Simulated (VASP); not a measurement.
A run of VASP 6.6.1:

INCAR

```
PREC = Accurate
ENCUT = 520
EDIFF = 1E-6
ISMEAR = 0
SIGMA = 0.02
LREAL = F
LASPH = T
NELM = 120
ALGO = Normal
ISIF = 2
LWAVE = F
LCHARG = T
LDIPOL = T
IDIPOL = 3
DIPOL = 0.5 0.5 0.500
GGA = PE
IVDW = 12
LELF = T
LVHAR = T
LVACPOTAV = T
NBANDS = 20
GGA_COMPAT = F
NELMDL = -8
```

Contents of KPOINTS:

```
regular mesh
0
Gamma
  9 9 1
```

The input POSCAR:

```
SnO2
1.0
    3.1290000000      0.0000000000      0.0000000000
   -1.5645000000      2.7097934884      0.0000000000
    0.0000000000      0.0000000000     32.0000000000
Sn O
1 2
Direct
    0.0000000000      0.0000000000      0.5000000000
    0.3333333333      0.6666666667      0.5284375000
    0.6666666667      0.3333333333      0.4715625000
```

Potentials or basis: VASP PAW PBE potentials, release 64 (Sn_d, O).

Command:

```console
$ cat potpaw_PBE.64/Sn_d/POTCAR potpaw_PBE.64/O/POTCAR > POTCAR
$ mpirun -np 1 vasp_std > vasp.out
```

Hardware: 1 thread of Intel Xeon 8481C, with other jobs on the host.

Problem. How long does it take, and how much memory?

Solution. It took 92 s on 1 thread of Intel Xeon 8481C, on a shared host, peak memory 0.39 GiB. Counts: scf iterations 23, k points 12.
